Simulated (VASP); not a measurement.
**Cr: single point with PBE**

Crystal: Cr.

```
Cr
1.0
     2.51713    0.00000    0.00000
    -1.25856    2.17990    0.00000
     0.00000    0.00000    2.23817
Cr
1
Direct
  0.00000 0.00000 0.00000
```

This isn't the form of Cr at room conditions, which is bcc.

```json
{"Program": "VASP 6.6.1", "Task": "single point", "Functional": "PBE", "Potentials or basis": "VASP PAW PBE potentials, release 64 (Cr_pv)", "Cutoff": "520 eV", "k mesh": "27 × 27 × 24", "Occupations": "gaussian, width 0.1 eV", "Spin": "no spin polarisation"}
```

* Pressure: -0.2 GPa
* Band gap on the k mesh: zero (bands 6 and 7 overlap by 1.08 eV)

Stress tensor (GPa, compression positive):
```
-0.32  0.00  0.00
 0.00 -0.32  0.00
 0.00  0.00 -0.03
```

Levels at points of the mesh, in eV from the Fermi level:
```csv
k point,band 2,band 3,band 4,band 5,band 6,band 7,band 8,band 9,band 10,band 11
"(0.00, 0.00, 0.00)",-42.56,-42.30,-7.51,-3.27,-0.58,-0.58,2.70,2.70,7.55,18.78
"(0.00, 0.00, 0.50)",-42.41,-42.41,-2.86,-0.23,0.13,0.13,0.27,0.27,7.55,8.49
```

It took 110 s on 1 thread of Intel(R) Xeon(R) Platinum 8488C (Sapphire Rapids), on a shared host, peak memory 0.24 GiB.

Caveat: the run has no spin polarisation. Spin polarisation is off, so any magnetic state and its effect on volume and gap are missing.
